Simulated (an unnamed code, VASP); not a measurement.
## C: VASP and the unnamed code over several settings

```
C
1.0
     0.00000    1.75927    1.75927
     1.75927    0.00000    1.75927
     1.75927    1.75927    0.00000
C
2
Direct
  0.75000 0.75000 0.75000
  0.50000 0.50000 0.50000
```

Single points on this cell with VASP 6.6.1 and the unnamed code. Each row is one pair of runs. Alike in all rows: spin: off; smearing: fermi-dirac, width 0.05 eV.

```tsv
level	k mesh	VASP's potentials, cutoff	unnamed code's potentials, cutoff	gap on the k mesh at the Fermi level (eV), VASP	gap on the k mesh at the Fermi level (eV), the unnamed code	least direct gap on the mesh (eV), VASP	least direct gap on the mesh (eV), the unnamed code	pressure (GPa), VASP	pressure (GPa), the unnamed code
PBEsol-based screened hybrid	7 × 7 × 7	VASP PAW PBE potentials, release 64 (C), 520 eV	unnamed-code PAW, 420 eV	?	5.43	?	7.07	?	6.6
r2SCAN+rVV10	13 × 13 × 13	VASP PAW PBE potentials, release 64 (C_h), 1430 eV	unnamed-code PAW, 500 eV	4.43	4.43	5.99	5.99	15.3	16.1
r2SCAN+D4	13 × 13 × 13	VASP PAW PBE potentials, release 64 (C_h), 1430 eV	unnamed-code PAW, 500 eV	4.46	4.46	6.00	6.00	14.1	14.7
BHLYP	7 × 7 × 7	VASP PAW PBE potentials, release 64 (C_h), 1000 eV	unnamed-code PAW, 420 eV	8.70	8.66	10.31	10.26	-	-
```

Question: Fill in what VASP gave in row 1.

Answer: gap on the k mesh at the Fermi level (eV): 5.43; least direct gap on the mesh (eV): 7.06; pressure (GPa): 7.9.

The k mesh is coarse in some rows, so the values compare programs but aren't converged. Noted on the unnamed code's runs: odd divisions of the mesh miss points on the zone boundary, where band edges often lie, so the gap on the mesh can be too wide.

Wall times: r2SCAN+D4 single point in the unnamed code, 1.2 s on 2 threads; BHLYP single point in the unnamed code, 4.4 s on 2 threads. Between them, the runs used 1 to 2 threads of various AMD EPYC, Arm Neoverse and Intel Xeon processors. The hosts were shared, and the unnamed code was a development build.
